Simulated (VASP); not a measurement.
Crystal: C.

```
C
1.0
    -1.18409    1.18409    1.18409
     1.18409   -1.18409    1.18409
     1.18409    1.18409   -1.18409
C
1
Direct
  0.00000 0.00000 0.00000
```

Base run:

* Program: VASP 6.6.1
* Functional: r2SCAN
* Potentials or basis: VASP PAW PBE potentials, release 64 (C)
* Cutoff: 660 eV
* k mesh: 16 × 16 × 16
* Occupations: fermi-dirac, width 0.03 eV
* Spin: no spin polarisation

Its results: band gap on the k mesh zero (bands 2 and 3 overlap by 14.97 eV); pressure 3.1 GPa.

Task: After a change of settings the same cell gave: band gap on the k mesh zero (bands 2 and 3 overlap by 14.05 eV); pressure -0.1 GPa. Which change was it?
A. functional from r2SCAN to LDA; potentials or basis from VASP PAW PBE potentials, release 64 (C) to VASP PAW LDA potentials, release 64 (C); cutoff from 660 eV to 600 eV
B. functional from r2SCAN to PBEsol; cutoff from 660 eV to 600 eV
C. functional from r2SCAN to PBEsol; cutoff from 660 eV to 520 eV; further incar settings from ALGO = Normal; EDIFF = 1e-06; NBANDS = 8 to ALGO = Normal; EDIFF = 1e-08; NBANDS = 8
D. functional from r2SCAN to PBE; cutoff from 660 eV to 600 eV

Result: D.

Caveats: the cell stands under pressure (at least some runs); the PAW data sets were made with another functional, which shifts forces and pressure a little (at least some runs).

Time and hardware: 6 timed runs behind this took 2.2 to 26 s of wall time each (median 3.9 s), on one MPI rank of Intel Xeon 8481C. Among them: PBEsol single point, 2.2 s; LDA single point, 3.3 s; PBE single point, 4 s; r2SCAN single point, 26 s. Launch command: `mpirun -np 1 vasp_std > vasp.out`. The times give a sense of scale, and aren't a controlled comparison. The hosts were shared, so the times are rough.
